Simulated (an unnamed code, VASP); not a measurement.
# One calculation of Li2B3, two programs

```
Li B
1.0
     3.68178    0.00000    0.00000
    -1.84089    3.18851    0.00000
     0.00000    0.00000    4.47103
Li B
2 3
Direct
  0.00000 0.00000 0.50000
  0.00000 0.00000 0.00000
  0.50000 0.00000 0.00000
  0.00000 0.50000 0.00000
  0.50000 0.50000 0.00000
```

Alike in both runs: functional PBE; k mesh 5 × 5 × 4; occupations gaussian, width 0.2 eV; no spin polarisation.

The unnamed code relaxed the structure, and its values are those at the end. VASP's run is a single point on that final structure, the one shown.

|  | VASP | unnamed code |
| --- | --- | --- |
| version | VASP 6.6.1 | unnamed code |
| potentials or method | VASP PAW PBE potentials, release 64 (Li_sv, B) | scalar-relativistic, plane waves, PAW |
| plane-wave cutoff (eV) | 750 | 420 |
| valence electrons in the cell | 15 | 15 |

The unnamed code gave:

- gap on the k mesh at the Fermi level (eV): none
- pressure (GPa): 0.3

**Question.** Which values does VASP return?

**Answer.** gap on the k mesh at the Fermi level (eV): none; pressure (GPa): 0.4.

A gap of «none» marks a metal or a gap that the smearing closes. The functional is the same, so the differences come from potentials, cutoffs and numerics.

The k mesh is coarse, so the values compare programs but aren't converged.

Cost of the runs:

- unnamed code: 3.4 s of wall time on 1 thread of an Arm Neoverse V1, started by `dft run input.yaml --threads 1 --pin off --max-ram 2560MiB --backend cpu --events-out ev --progress --plain --runs-dir out`.

Each time is that of a single run on a host shared with other jobs, which can slow it. The unnamed code's time covers its whole relaxation, of 4 steps. The unnamed code was a development build.
